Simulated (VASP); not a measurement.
# KF (Fm-3m) in VASP: a series of runs

KF is run at these levels: PBE; tasks: single point.

Everything below comes from runs of VASP 6.6.1. Logs are shortened: lines on timing, memory, paths and dates and some standing lists are left out, and cuts for length are marked.

## Step 1: The cell of the first run

The structure is cubic, space group Fm-3m (No. 225). Conventional cell: a = 5.527 Å, b = 5.527 Å, c = 5.527 Å, α = 90.00°, β = 90.00°, γ = 90.00°. Within 3.6 Å of K (site symmetry m-3m) lie 6 F at 2.76 Å. F (site symmetry m-3m) has 6 K at 2.76 Å within 3.6 Å.

## Step 2: Single point, PBE (21.10 Å³/atom)

INCAR reads:

```
ALGO     = Normal         # electronic algorithm
EDIFF    = 1E-6           # SCF threshold, eV
ENCUT    = 600            # plane-wave cutoff, eV
GGA      = PE             # functional
GGA_COMPAT= False        
ISIF     = 2              # what is computed and relaxed
ISMEAR   = 0              # smearing method
LASPH    = True           # aspherical terms in the spheres
LCHARG   = True           # write CHGCAR
LELF     = True           # ELF
LREAL    = False          # projectors in reciprocal space
LVHAR    = True         
LWAVE    = False          # write WAVECAR
NBANDS   = 15             # bands
NELM     = 120            # most SCF steps
PREC     = Accurate       # precision mode
SIGMA    = 0.01           # smearing width, eV
```

KPOINTS reads:

```
k-points
0
Gamma
  6 6 6
```

POSCAR reads:

```
KF
1.0
    0.0000000000      2.7634252213      2.7634252213
    2.7634252213      0.0000000000      2.7634252213
    2.7634252213      2.7634252213      0.0000000000
K F
1 1
Direct
    0.0000000000      0.0000000000      0.0000000000
    0.5000000000      0.5000000000      0.5000000000
```

Potentials or basis: VASP PAW PBE potentials, release 64 (K_sv, F).

Started as:

```bash
cat potpaw_PBE.64/K_sv/POTCAR potpaw_PBE.64/F/POTCAR > POTCAR
mpirun -np 1 vasp_std > vasp.out
```

OUTCAR:

```text
EDIFF = 1E-6
   ENCUT = 600
   GGA = PE
   ISIF = 2
   ISMEAR = 0
   LASPH = True
   LREAL = False
   NELM = 120
   PREC = Accurate

 ion  position               nearest neighbor table
   1  0.000  0.000  0.000-   2 2.76   2 2.76   2 2.76   2 2.76   2 2.76   2 2.76
   2  0.500  0.500  0.500-   1 2.76   1 2.76   1 2.76   1 2.76   1 2.76   1 2.76

  LATTYP: Found a face centered cubic cell.
 ALAT       =     5.5268504426

  Lattice vectors:

 A1 = (   0.0000000000,   2.7634252213,   2.7634252213)
 A2 = (   2.7634252213,   0.0000000000,   2.7634252213)
 A3 = (   2.7634252213,   2.7634252213,   0.0000000000)

Analysis of symmetry for initial positions (statically):
=====================================================================
 Subroutine PRICEL returns:
 Original cell was already a primitive cell.

 Routine SETGRP: Setting up the symmetry group for a
 face centered cubic supercell.

 Subroutine GETGRP returns: Found 48 space group operations
 (whereof 48 operations were pure point group operations)
 out of a pool of 48 trial point group operations.

The static configuration has the point symmetry O_h .

Analysis of symmetry for dynamics (positions and initial velocities):
=====================================================================
 Subroutine PRICEL returns:
 Original cell was already a primitive cell.

 Routine SETGRP: Setting up the symmetry group for a
 face centered cubic supercell.

 Subroutine GETGRP returns: Found 48 space group operations
 (whereof 48 operations were pure point group operations)
 out of a pool of 48 trial point group operations.

The dynamic configuration has the point symmetry O_h .

 Subroutine INISYM returns: Found 48 space group operations
 (whereof 48 operations are pure point group operations),
 and found     1 'primitive' translations

----------------------------------------------------------------------------------------

                                     Primitive cell

  volume of cell :      42.2059

  direct lattice vectors                    reciprocal lattice vectors
     0.000000000  2.763425221  2.763425221    -0.180934876  0.180934876  0.180934876
     2.763425221  0.000000000  2.763425221     0.180934876 -0.180934876  0.180934876
     2.763425221  2.763425221  0.000000000     0.180934876  0.180934876 -0.180934876

  length of vectors
     3.908073427  3.908073427  3.908073427     0.313388398  0.313388398  0.313388398

  position of ions in fractional coordinates (direct lattice)
     0.000000000  0.000000000  0.000000000
     0.500000000  0.500000000  0.500000000

  ion indices of the primitive-cell ions
   primitive index   ion index
                 1           1
[... 77 lines left out ...]
   EMIN   =  10.00;   EMAX   =-10.00  energy-range for DOS
   EFERMI =   0.00;   METHOD = LEGACY
   ISMEAR =     0;   SIGMA  =   0.01  broadening in eV -4-tet -1-fermi 0-gaus
   EFERMI_NEDOS =   21; number of points for ismear=-14 and -15
   IALGO  =     38    algorithm
   IMIX   =      4    mixing-type and parameters
     AMIX     =   0.40;   BMIX     =  1.00
     AMIX_MAG =   1.60;   BMIX_MAG =  1.00
  volume/ion in A,a.u.               =      21.10       142.41
  Fermi-wavevector in a.u.,A,eV,Ry     =   1.184833  2.239010 19.100254  1.403829
  Thomas-Fermi vector in A             =   2.321039
   LORBIT       =      0    0 simple, 1 ext, 2 COOP (PROOUT), +10 PAW based schemes
   GGA     = PE    functional components
   LHFCALC =     F    Hartree Fock is set to
   AEXX    =    0.0000 exact exchange contribution
   IVDW    =     0    specifies the selected vdW correction
   LEPSILON=     F    determine dielectric tensor
   LRPA    =     F    only Hartree local field effects (RPA)
 non-spin polarized calculation
 Gauss-broadening in eV      SIGMA  =   0.01
  energy-cutoff  :      600.00
  volume of cell :       42.21
 maximum number of plane-waves:      1420
   NGX = 15   NGY = 15   NGZ = 15

 number of electron      16.0000004 magnetization

 Free energy of the ion-electron system (eV)
  ---------------------------------------------------
  ext. energy  EPLUGINS =         0.00000000
  ---------------------------------------------------
  free energy    TOTEN  =        -8.29213694 eV

  energy without entropy =       -8.29213694  energy(sigma->0) =       -8.29213694

 E-fermi :  -3.0008     XC(G=0):  -7.9564

 val. band max:       -3.0515102040   @ k =   0.0000   0.0000   0.0000
 cond. band min:       2.6159734555   @ k =   0.0000   0.0000   0.0000
 fundamental gap:      5.6674836595
 Fermi energy:        -3.0008401406

 k-point     1 :       0.0000    0.0000    0.0000
  band No.  band energies     occupation
      1     -29.4846      2.00000
      2     -21.6553      2.00000
      3     -12.7970      2.00000
      4     -12.7970      2.00000
      5     -12.7970      2.00000
      6      -3.0515      2.00000
      7      -3.0515      2.00000
      8      -3.0515      2.00000
      9       2.6160      0.00000
     10       7.3370      0.00000
     11       7.3370      0.00000
     12       7.3370      0.00000
     13       8.8799      0.00000
     14       8.8799      0.00000
[... 257 lines left out ...]
      2     -21.6665      2.00000
      3     -13.1364      2.00000
      4     -13.0121      2.00000
      5     -12.8902      2.00000
      6      -3.3220      2.00000
      7      -3.2731      2.00000
      8      -3.1868      2.00000
      9       5.6697      0.00000
     10       7.0581      0.00000
     11       7.3211      0.00000
     12       9.7998      0.00000
     13      10.5608      0.00000
     14      11.0073      0.00000
     15      11.4191      0.00000

------------------------ aborting loop because EDIFF is reached ----------------------------------------

  FORCE on cell =-STRESS in cart. coord.  units (eV):
  Direction    XX          YY          ZZ          XY          YZ          ZX
  --------------------------------------------------------------------------------------
  -------------------------------------------------------------------------------------
  Total       -0.3992045     -0.3992045     -0.3992045     -0.0000000      0.0000000     -0.0000000
  in kB      -15.1541964    -15.1541964    -15.1541964     -0.0000000      0.0000000     -0.0000000
  external PRESSURE =     -15.1541964 kB  Pullay stress =       0.0000000 kB

 VOLUME and BASIS-vectors are now :
 -----------------------------------------------------------------------------
  energy-cutoff  :      600.00
  volume of cell :       42.21
      direct lattice vectors                 reciprocal lattice vectors
     0.000000000  2.763425221  2.763425221    -0.180934876  0.180934876  0.180934876
     2.763425221  0.000000000  2.763425221     0.180934876 -0.180934876  0.180934876
     2.763425221  2.763425221  0.000000000     0.180934876  0.180934876 -0.180934876

 POSITION                                       TOTAL-FORCE (eV/Angst)
 -----------------------------------------------------------------------------------
      0.00000      0.00000      0.00000         0.000000     -0.000000     -0.000000
      2.76343      2.76343      2.76343         0.000000      0.000000      0.000000
 -----------------------------------------------------------------------------------
    total drift:                                0.000000     -0.000000      0.000000

  FREE ENERGIE OF THE ION-ELECTRON SYSTEM (eV)
  ---------------------------------------------------
  free  energy   TOTEN  =        -8.2921369441 eV

  energy  without entropy=       -8.2921369441  energy(sigma->0) =       -8.29213694
```

OSZICAR:

```text
N       E                     dE             d eps       ncg     rms          rms(c)
DAV:   1     0.116580439457E+03    0.11658E+03   -0.86056E+03   480   0.113E+03
DAV:   2    -0.460932823084E+01   -0.12119E+03   -0.11001E+03   636   0.286E+02
DAV:   3    -0.947738968433E+01   -0.48681E+01   -0.48430E+01   650   0.525E+01
DAV:   4    -0.958978336340E+01   -0.11239E+00   -0.11238E+00   625   0.739E+00
DAV:   5    -0.959135638650E+01   -0.15730E-02   -0.15730E-02   694   0.724E-01    0.622E+00
DAV:   6    -0.833208402695E+01    0.12593E+01   -0.37144E+00   501   0.139E+01    0.353E+00
DAV:   7    -0.829638798756E+01    0.35696E-01   -0.68591E-02   564   0.223E+00    0.196E+00
DAV:   8    -0.828961909540E+01    0.67689E-02   -0.58349E-02   522   0.234E+00    0.205E-01
DAV:   9    -0.829132079148E+01   -0.17017E-02   -0.36279E-03   620   0.510E-01    0.121E-01
DAV:  10    -0.829198587664E+01   -0.66509E-03   -0.47845E-04   508   0.184E-01    0.683E-02
DAV:  11    -0.829213490042E+01   -0.14902E-03   -0.13985E-04   508   0.971E-02    0.179E-02
DAV:  12    -0.829213665839E+01   -0.17580E-05   -0.10242E-05   585   0.308E-02    0.411E-03
DAV:  13    -0.829213694407E+01   -0.28568E-06   -0.20917E-06   550   0.128E-02
   1 F= -.82921369E+01 E0= -.82921369E+01  d E =-.554324E-15
```

It took 14 s on 1 thread of Intel Xeon 8481C, shared host; peak memory 0.18 GiB.

Results:

```yaml
Free_energy: -8.2921 eV
Pressure: -1.5 GPa
Band_gap_on_the_k_mesh: 5.67 eV
```

## Step 3: Single point, PBE (18.71 Å³/atom)

This run uses another cell than the first one, of 18.71 Å³/atom.

INCAR reads:

```
PREC = Accurate ; ENCUT = 600
EDIFF = 1E-6 ; ISMEAR = 0
SIGMA = 0.01 ; LREAL = F
LASPH = T ; NELM = 120
ALGO = Normal ; ISIF = 2
LWAVE = F ; LCHARG = F
GGA = PE ; NBANDS = 15
GGA_COMPAT = F
```

KPOINTS reads:

```
regular mesh
0
Gamma
  6 6 6
```

POSCAR reads:

```
KF
1.0
    0.0000000000      2.6549420522      2.6549420522
    2.6549420522      0.0000000000      2.6549420522
    2.6549420522      2.6549420522      0.0000000000
K F
1 1
Direct
    0.0000000000      0.0000000000      0.0000000000
    0.5000000000      0.5000000000      0.5000000000
```

Potentials or basis: VASP PAW PBE potentials, release 64 (K_sv, F).

Started as:

```bash
cat potpaw_PBE.64/K_sv/POTCAR potpaw_PBE.64/F/POTCAR > POTCAR
mpirun -np 1 vasp_std > vasp.out
```

Run time: 9.3 s. Hardware: 1 thread of Intel Xeon 8481C, shared host; peak memory 0.17 GiB.

Results (log left out):

```yaml
Free_energy: -8.2830 eV
Pressure: 2.1 GPa
Band_gap_on_the_k_mesh: 6.27 eV
```

Levels at points of the mesh, in eV from the valence-band top:
```csv
k point,band 6,band 7,band 8,band 9,band 10,band 11
"(0.00, 0.00, 0.00)",0.00,0.00,0.00,6.27,10.73,10.73
"(0.50, 0.00, 0.00)",-0.81,-0.36,-0.36,9.15,10.75,12.16
"(0.50, 0.50, 0.00)",-0.20,-0.05,-0.05,8.22,10.41,11.97
```
